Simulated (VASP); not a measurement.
A run of VASP 6.6.1 is set up as follows.

The input POSCAR:

```
CsBr
1.0
    9.0000000000      0.0000000000      0.0000000000
    0.0000000000      9.0000000000      0.0000000000
    0.0000000000      0.0000000000     13.0000000000
Br Cs
1 1
Direct
    0.5014444400      0.5023333300      0.3844518800
    0.5014444400      0.5023333300      0.6207788800
```

INCAR.step1

```
ALGO = Normal
EDIFF = 1E-5
EFERMI = MIDGAP
ENCUT = 440
GGA = PE
GGA_COMPAT = F
ISIF = 0
ISMEAR = 0
LASPH = T
LCHARG = T
LREAL = F
LWAVE = T
NELM = 100
NELMDL = -8
PREC = Accurate
SIGMA = 0.03
```

Contents of INCAR.step2:

```
ALGO = All
EDIFF = 1E-6
EFERMI = MIDGAP
ENCUT = 440
GGA_COMPAT = F
ISEARCH = 1
ISIF = 0
ISMEAR = 0
ISTART = 1
LASPH = T
LCHARG = F
LMIXTAU = T
LREAL = F
LWAVE = F
METAGGA = SCAN
NELM = 100
NELMDL = -8
PREC = Accurate
SIGMA = 0.03
```

The input KPOINTS:

```
k-points
0
Gamma
  1 1 1
```

Potentials or basis: VASP PAW PBE potentials, release 64 (Br, Cs_sv).

The run is started by

```sh
$ cat potpaw_PBE.64/Br/POTCAR potpaw_PBE.64/Cs_sv/POTCAR > POTCAR
$ cp INCAR.step1 INCAR
$ mpirun -np 1 vasp_gam > vasp.out
$ cp INCAR.step2 INCAR
$ mpirun -np 1 vasp_gam > vasp.out
```

Predict the largest force.

0.065 eV/Å.

Estimate the gap between the frontier levels.

3.66 eV.

Forces on the atoms (eV/Å):
```
Br   0.000  0.000 -0.065
Cs   0.000  0.000  0.065
```

Caveat: the PAW data sets were made with another functional, which shifts forces and pressure a little; spin-orbit coupling is left out, which moves the levels of the heavy elements.

The SCAN single point behind this (2 atoms in its input) took 2.6 min of wall time on one MPI rank of AMD EPYC 9R14 (Zen 4). The host was shared with other jobs.
